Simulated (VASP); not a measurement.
A run of VASP 6.6.1 is set up as follows.

Contents of INCAR:

```
  ALGO = Normal
  EDIFF = 1E-8
  ENCUT = 400
  GGA = PS
  GGA_COMPAT = F
  ISIF = 2
  ISMEAR = 0
  LASPH = T
  LCHARG = F
  LEFG = T
  LREAL = F
  LWAVE = F
  NBANDS = 86
  NELM = 120
  PREC = Accurate
  SIGMA = 0.01
```

Contents of KPOINTS:

```
k-points
0
Gamma
  3 3 3
```

File POSCAR:

```
CdSe
1.0
    0.0000000000      6.1405423972      6.1405423972
    6.1405423972      0.0000000000      6.1405423972
    6.1405423972      6.1405423972      0.0000000000
Cd Se
8 8
Direct
    0.0000000000      0.0000000000      0.0000000000
    0.0000000000      0.0000000000      0.5000000000
    0.0000000000      0.5000000000      0.0000000000
    0.0000000000      0.5000000000      0.5000000000
    0.5000000000      0.0000000000      0.0000000000
    0.5000000000      0.0000000000      0.5000000000
    0.5000000000      0.5000000000      0.0000000000
    0.5000000000      0.5000000000      0.5000000000
    0.3750000000      0.3750000000      0.3750000000
    0.3750000000      0.3750000000      0.8750000000
    0.3750000000      0.8750000000      0.3750000000
    0.3750000000      0.8750000000      0.8750000000
    0.8750000000      0.3750000000      0.3750000000
    0.8750000000      0.3750000000      0.8750000000
    0.8750000000      0.8750000000      0.3750000000
    0.8750000000      0.8750000000      0.8750000000
```

Potentials or basis: VASP PAW PBE potentials, release 64 (Cd, Se).

Run with:

```sh
$ cat potpaw_PBE.64/Cd/POTCAR potpaw_PBE.64/Se/POTCAR > POTCAR
$ mpirun -np 1 vasp_std > vasp.out
```

(1) What does it give for the band gap on the k mesh?

(2) Estimate the pressure.

Answers

(1) 0.42 eV.

(2) -1.5 GPa.

Caveat: semilocal functionals underestimate gaps, and a narrow one can read as zero; the PAW data sets were made with another functional, which shifts forces and pressure a little.

Run time: the VASP run behind this (16 atoms in its input) took 3.5 min (wall time) on one MPI rank of Intel Xeon 8259CL. The host was shared, so the time is rough.
